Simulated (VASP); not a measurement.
# CrTeSe in VASP: settings compared, part 2 of 2

VASP 6.6.1. Earlier steps stand in the parts before.

### Step 5. Single point, r2SCAN

Contents of POSCAR:

```
CrTeSe
1.0
    3.3672466135      0.0000000000      0.0000000000
   -1.6836233067      2.9161211081      0.0000000000
    0.0000000000      0.0000000000     30.2706176368
Cr Se Te
1 1 1
Direct
    0.0000000000      0.0000000000      0.3010974553
    0.3333333333      0.6666666667      0.3488485154
    0.6666666667      0.3333333333      0.2420080793
```

Contents of INCAR.step1:

```
PREC = Accurate ; ENCUT = 440
ISMEAR = -1 ; SIGMA = 0.02
LREAL = F ; LASPH = T
NELM = 120 ; LDIPOL = T
IDIPOL = 3 ; DIPOL = 0.5 0.5 0.297
NBANDS = 19 ; GGA = PE
ALGO = Normal ; EDIFF = 1E-5
LWAVE = T ; LCHARG = F
GGA_COMPAT = F ; NELMDL = -8
```

Contents of INCAR.step2:

```
PREC = Accurate ; ENCUT = 440
EDIFF = 1E-6 ; ISMEAR = -1
SIGMA = 0.02 ; LREAL = F
LASPH = T ; NELM = 120
ALGO = Normal ; ISIF = 2
LWAVE = F ; LCHARG = T
LDIPOL = T ; IDIPOL = 3
DIPOL = 0.5 0.5 0.297 ; METAGGA = R2SCAN
LMIXTAU = T ; LELF = T
LVHAR = T ; LVACPOTAV = T
NBANDS = 19 ; ISTART = 1
GGA_COMPAT = F
```

Contents of KPOINTS:

```
regular mesh
0
Gamma
  6 6 1
```

Potentials or basis: VASP PAW PBE potentials, release 64 (Cr_pv, Se, Te).

The run is started by

```sh
$ cat potpaw_PBE.64/Cr_pv/POTCAR potpaw_PBE.64/Se/POTCAR potpaw_PBE.64/Te/POTCAR > POTCAR
$ cp INCAR.step1 INCAR
$ mpirun -np 1 vasp_std > vasp.out
$ cp INCAR.step2 INCAR
$ mpirun -np 1 vasp_std > vasp.out
```

OUTCAR:

```text
PREC = Accurate
   ENCUT = 440
   EDIFF = 1E-6
   ISMEAR = -1
   LREAL = F
   LASPH = T
   NELM = 120
   ISIF = 2
   METAGGA = R2SCAN
   ISTART = 1

 ion  position               nearest neighbor table
   1  0.000  0.000  0.301-   2 2.42   2 2.42   2 2.42   3 2.64   3 2.64   3 2.64
   2  0.333  0.667  0.349-   1 2.42   1 2.42   1 2.42
   3  0.667  0.333  0.242-   1 2.64   1 2.64   1 2.64

  LATTYP: Found a hexagonal cell.
 ALAT       =     3.3672466135
 C/A-ratio  =     8.9897239826

  Lattice vectors:

 A1 = (   3.3672466135,   0.0000000000,   0.0000000000)
 A2 = (  -1.6836233067,   2.9161211081,   0.0000000000)
 A3 = (   0.0000000000,   0.0000000000,  30.2706176368)

Analysis of symmetry for initial positions (statically):
=====================================================================
 Subroutine PRICEL returns:
 Original cell was already a primitive cell.

 Routine SETGRP: Setting up the symmetry group for a
 hexagonal supercell.

 Subroutine GETGRP returns: Found  6 space group operations
 (whereof  6 operations were pure point group operations)
[... 147 lines left out ...]

  energy without entropy =      -54.98496714  energy(sigma->0) =      -54.98587944

 E-fermi :  -2.1212     XC(G=0):  -2.6248

 val. band max:       -2.1646937184   @ k =   0.3333   0.3333   0.0000
 cond. band min:      -2.0594245721   @ k =   0.5000   0.0000   0.0000
 fundamental gap:      0.1052691463
 Fermi energy:        -2.1211621411

 k-point     1 :       0.0000    0.0000    0.0000
  band No.  band energies     occupation
      1     -47.2558      2.00000
      2     -47.2558      2.00000
      3     -47.2315      2.00000
      4     -17.1990      2.00000
      5     -15.9253      2.00000
      6      -8.0294      2.00000
[... 131 lines left out ...]
      6      -7.6258      2.00000
[... 11 lines left out ...]
     18       3.0537      0.00000
     19       4.3243      0.00000

------------------------ aborting loop because EDIFF is reached ----------------------------------------

  FORCE on cell =-STRESS in cart. coord.  units (eV):
  Direction    XX          YY          ZZ          XY          YZ          ZX
  --------------------------------------------------------------------------------------
  -------------------------------------------------------------------------------------
  Total       -0.0615193     -0.0615193      0.0446398     -0.0000000      0.0000000      0.0000000
  in kB       -0.3316045     -0.3316045      0.2406197     -0.0000000      0.0000000      0.0000000
  external PRESSURE =      -0.1408631 kB  Pullay stress =       0.0000000 kB

 VOLUME and BASIS-vectors are now :
 -----------------------------------------------------------------------------
  energy-cutoff  :      440.00
  volume of cell :      297.24
      direct lattice vectors                 reciprocal lattice vectors
     3.367246613  0.000000000  0.000000000     0.296978545  0.171460643  0.000000000
    -1.683623307  2.916121108  0.000000000     0.000000000  0.342921286  0.000000000
     0.000000000  0.000000000 30.270617637     0.000000000  0.000000000  0.033035335

 POSITION                                       TOTAL-FORCE (eV/Angst)
 -----------------------------------------------------------------------------------
      0.00000      0.00000      9.11441        -0.000000      0.000000      0.024447
     -0.00000      1.94408     10.55986         0.000000      0.000000      0.020618
      1.68362      0.97204      7.32573         0.000000     -0.000000     -0.045065
 -----------------------------------------------------------------------------------
    total drift:                                0.000000     -0.000000      0.000682

  FREE ENERGIE OF THE ION-ELECTRON SYSTEM (eV)
  ---------------------------------------------------
  free  energy   TOTEN  =       -54.9867917352 eV

  energy  without entropy=      -54.9849671449  energy(sigma->0) =      -54.98587944

 vacuum level on the upper side and lower side of the slab         2.909         2.130
```

OUTCAR.step1:

```text
PREC = Accurate
   ENCUT = 440
   ISMEAR = -1
   LREAL = F
   LASPH = T
   NELM = 120
   GGA = PE
   EDIFF = 1E-5
   NELMDL = -8

[... 360 lines left out ...]
     -0.00000      1.94408     10.55986        -0.000000     -0.000000      0.266319
      1.68362      0.97204      7.32573         0.000000      0.000000     -0.245320
 -----------------------------------------------------------------------------------
    total drift:                                0.000000     -0.000000      0.000451

  FREE ENERGIE OF THE ION-ELECTRON SYSTEM (eV)
  ---------------------------------------------------
  free  energy   TOTEN  =       -16.6329079531 eV

  energy  without entropy=      -16.6287276198  energy(sigma->0) =      -16.63081779

 vacuum level on the upper side and lower side of the slab         2.846         2.161
```

OSZICAR.step1:

```text
N       E                     dE             d eps       ncg     rms          rms(c)
DAV:   1     0.131073955352E+03    0.13107E+03   -0.10039E+04   346   0.812E+02
DAV:   2    -0.792933026697E+01   -0.13900E+03   -0.13720E+03   348   0.210E+02
DAV:   3    -0.185474504848E+02   -0.10618E+02   -0.10557E+02   355   0.552E+01
[... 17 lines left out ...]
DAV:  21    -0.166328274475E+02   -0.87083E-04   -0.21822E-05   262   0.212E-02    0.367E-03
DAV:  22    -0.166328634337E+02   -0.35986E-04   -0.16931E-06   204   0.635E-03    0.313E-03
DAV:  23    -0.166328897363E+02   -0.26303E-04   -0.60982E-07   193   0.339E-03    0.192E-03
DAV:  24    -0.166329014521E+02   -0.11716E-04   -0.28710E-07   172   0.254E-03    0.983E-04
DAV:  25    -0.166329079531E+02   -0.65010E-05   -0.23405E-07   188   0.161E-03
   1 F= -.16632908E+02 E0= -.16630818E+02  d E =-.418033E-02
```

Run time: 2.2 min. Hardware: 1 thread of Intel Xeon Platinum 8375C at 2.90GHz (Ice Lake), shared host; peak memory 0.4 GiB.

What came out:

* Free energy: -54.9868 eV
* Largest force: 0.045 eV/Å
* Band gap on the k mesh: 0.11 eV (least direct gap 0.13 eV)

Forces on the atoms (eV/Å):
```
Cr   0.000  0.000  0.024
Se   0.000  0.000  0.021
Te   0.000  0.000 -0.045
```

Levels at points of the mesh, in eV from the valence-band top:
| k point | band 9 | band 10 | band 11 | band 12 | band 13 | band 14 | band 15 | band 16 |
| --- | --- | --- | --- | --- | --- | --- | --- | --- |
| (0.00, 0.00, 0.00) | -2.61 | -0.79 | -0.79 | -0.37 | 1.40 | 1.40 | 3.08 | 3.52 |
| (0.50, 0.00, 0.00) | -2.93 | -2.80 | -1.15 | -1.03 | 0.11 | 0.49 | 2.25 | 2.59 |

Caveat: the PAW data sets were made with another functional, which shifts forces and pressure a little; spin-orbit coupling is left out, which moves the levels of the heavy elements. Spin polarisation is off, so any magnetic state and its effect on volume and gap are missing.

### Step 6. Single point, PBE, non-collinear spin, zero start, spin-orbit coupling

Contents of INCAR:

```
ALGO = Normal
DIPOL = 0.5 0.5 0.297
EDIFF = 1E-6
ENCUT = 400
GGA = PE
GGA_COMPAT = F
IDIPOL = 3
ISIF = 2
ISMEAR = -1
LASPH = T
LCHARG = F
LDIPOL = T
LMAXMIX = 4
LORBIT = 11
LORBMOM = T
LREAL = F
LSORBIT = T
LWAVE = F
MAGMOM = 0 0 0 0 0 0 0 0 0
NBANDS = 37
NELM = 200
NELMDL = -8
PREC = Accurate
SIGMA = 0.02
```

Contents of KPOINTS:

```
k-points
0
Gamma
  6 6 1
```

POSCAR is that of step 5.

Potentials or basis: VASP PAW PBE potentials, release 64 (Cr_pv, Se, Te).

The run is started by

```sh
$ cat potpaw_PBE.64/Cr_pv/POTCAR potpaw_PBE.64/Se/POTCAR potpaw_PBE.64/Te/POTCAR > POTCAR
$ mpirun -np 1 vasp_ncl > vasp.out
```

OUTCAR:

```text
EDIFF = 1E-6
   ENCUT = 400
   GGA = PE
   ISIF = 2
   ISMEAR = -1
   LASPH = T
   LORBIT = 11
   LREAL = F
   LSORBIT = T
   NELM = 200
   NELMDL = -8
   PREC = Accurate

 ion  position               nearest neighbor table
   1  0.000  0.000  0.301-   2 2.42   2 2.42   2 2.42   3 2.64   3 2.64   3 2.64
   2  0.333  0.667  0.349-   1 2.42   1 2.42   1 2.42
   3  0.667  0.333  0.242-   1 2.64   1 2.64   1 2.64

  LATTYP: Found a hexagonal cell.
 ALAT       =     3.3672466135
 C/A-ratio  =     8.9897239826

  Lattice vectors:

 A1 = (   3.3672466135,   0.0000000000,   0.0000000000)
 A2 = (  -1.6836233067,   2.9161211081,   0.0000000000)
 A3 = (   0.0000000000,   0.0000000000,  30.2706176368)

Analysis of symmetry for initial positions (statically):
[... 698 lines left out ...]
     0.0000000     0.0000000     0.0000000     0.0000000     0.0000000     0.0000000     0.0000000
     0.0000000     0.0000000     0.0000000     0.0000000     0.0000000     0.0000000     0.0000000
     0.0000000     0.0000000     0.0000000     0.0000000     0.0000000     0.0000000     0.0000000
     0.0000000     0.0000000     0.0000000     0.0000000     0.0000000     0.0000000     0.0000000
     0.0000000     0.0000000     0.0000000     0.0000000     0.0000000     0.0000000     0.0000000

 total charge

# of ion       s       p       d       tot
------------------------------------------
    1        0.301   6.292   4.229  10.822
    2        1.478   2.312   0.058   3.847
    3        1.394   1.948   0.063   3.405
--------------------------------------------------
tot          3.173  10.551   4.350  18.074

 magnetization (x)

# of ion       s       p       d       tot
------------------------------------------
    1       -0.000   0.000   0.000   0.000
    2        0.000   0.000   0.000   0.000
    3        0.000  -0.000   0.000  -0.000
--------------------------------------------------
tot          0.000  -0.000   0.000   0.000

 magnetization (y)

# of ion       s       p       d       tot
------------------------------------------
    1        0.000   0.000   0.000   0.000
    2        0.000   0.000   0.000   0.000
    3        0.000   0.000   0.000   0.000
--------------------------------------------------
tot          0.000   0.000   0.000   0.000

 magnetization (z)

# of ion       s       p       d       tot
------------------------------------------
    1        0.000  -0.000  -0.000  -0.000
    2        0.000   0.000   0.000   0.000
    3        0.000   0.000   0.000   0.000
--------------------------------------------------
tot          0.000  -0.000  -0.000  -0.000
```

OSZICAR:

```text
N       E                     dE             d eps       ncg     rms          rms(c)
DAV:   1     0.148192585158E+03    0.14819E+03   -0.93387E+03   900   0.781E+02
DAV:   2    -0.333114527965E+01   -0.15152E+03   -0.14252E+03   914   0.220E+02
[... 23 lines left out ...]
DAV:  26    -0.167680658287E+02   -0.86452E-05   -0.37352E-07   694   0.308E-03    0.164E-03
DAV:  27    -0.167680690243E+02   -0.31956E-05   -0.39724E-08   537   0.106E-03    0.641E-04
DAV:  28    -0.167680743502E+02   -0.53259E-05   -0.15017E-07   593   0.110E-03    0.682E-04
DAV:  29    -0.167680754883E+02   -0.11380E-05   -0.21207E-08   551   0.695E-04    0.335E-04
DAV:  30    -0.167680767814E+02   -0.12932E-05   -0.17395E-08   523   0.452E-04    0.214E-04
DAV:  31    -0.167680772068E+02   -0.42539E-06   -0.45810E-09   536   0.260E-04
   1 F= -.16768077E+02 E0= -.16766310E+02  d E =-.353370E-02  mag=     0.0000     0.0000    -0.0000
```

stdout:

```text
POSCAR found type information on POSCAR CrSeTe
 POSCAR found :  3 types and       3 ions
 scaLAPACK will be used
 LDA part: xc-table for (Slater+PW92), standard interpolation
 POSCAR, INCAR and KPOINTS ok, starting setup
 FFT: planning ... GRIDC
 FFT: planning ... GRID_SOFT
 FFT: planning ... GRID
 WAVECAR not read
 entering main loop
```

It took 5.7 min on 1 thread of Intel Xeon Platinum 8375C at 2.90GHz (Ice Lake), shared host; peak memory 0.86 GiB.

Results:

```yaml
Free_energy: -16.7681 eV
Largest_force: 0.267 eV/Å
Net_moment: 0.00 μB per cell
Valence_electrons_inside_the_program's_atomic_spheres: Cr 10.82; Se 3.85; Te 3.40
```

Forces on the atoms (eV/Å):
```
Cr   0.000  0.000 -0.015
Se   0.000  0.000  0.267
Te   0.000  0.000 -0.252
```

Moments on the atoms (μB; x, y, z):
```
Cr  0.00 0.00 0.00
Se  0.00 0.00 0.00
Te  0.00 0.00 0.00
```

### Step 7. Overview

```csv
level,potentials or basis,spin,cutoff (eV),gap on the mesh (eV),largest force (eV/Å)
PBE,"VASP PAW PBE potentials, release 64 (Cr_pv, Se, Te)",off,400,0.03,0.27
LDA,"VASP PAW LDA potentials, release 64 (Cr_pv, Se, Te)",off,400,none,0.41
r2SCAN,"VASP PAW PBE potentials, release 64 (Cr_pv, Se, Te)",off,440,0.11,0.05
PBE,"VASP PAW PBE potentials, release 64 (Cr_pv, Se, Te)","non-collinear, zero start, SOC",400,-,0.27
```

Alike in all rows: task single point; cell as given; k mesh 6 × 6 × 1; smearing fermi-dirac 0.02 eV.

Caveats: spin-orbit coupling is left out, which moves the levels of the heavy elements (at least some runs); the PAW data sets were made with another functional, which shifts forces and pressure a little (at least some runs).

Absolute energies hang on the potentials; compare differences alone.

The gap in the log of VASP goes by the Fermi energy; the results here count the filled bands.